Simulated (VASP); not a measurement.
**RaSe: single point with PBE**

Crystal: RaSe.

```
CELL_PARAMETERS angstrom
0.00000 3.48152 3.48152
3.48152 0.00000 3.48152
3.48152 3.48152 0.00000
ATOMIC_POSITIONS crystal
Ra 0.50000 0.50000 0.50000
Se 0.00000 0.00000 0.00000
```

- Program: VASP 6.6.1
- Task: single point
- Functional: PBE
- Potentials or basis: VASP PAW PBE potentials, release 64 (Ra_sv, Se)
- Cutoff: 500 eV
- k mesh: 4 × 4 × 4
- Occupations: gaussian, width 0.1 eV
- Spin: no spin polarisation

```yaml
Pressure: -1.4 GPa
Band_gap_on_the_k_mesh: 2.21 eV
```

Levels at points of the mesh, in eV from the valence-band top:
```tsv
k point	band 5	band 6	band 7	band 8	band 9	band 10	band 11	band 12
(0.00, 0.00, 0.00)	-10.14	0.00	0.00	0.00	2.21	3.90	3.90	3.90
(0.50, 0.00, 0.00)	-9.23	-1.79	-0.81	-0.81	4.86	5.32	6.14	6.14
(0.50, 0.50, 0.00)	-10.28	-0.43	-0.11	-0.11	2.30	4.68	5.94	6.58
```

Wall time 9.6 s on 1 thread of Intel(R) Xeon(R) Platinum 8559C (Emerald Rapids), with other jobs on the host, peak memory 0.21 GiB.

Caveat: spin-orbit coupling is left out, which moves the levels of the heavy elements. A k mesh can miss the band edges.
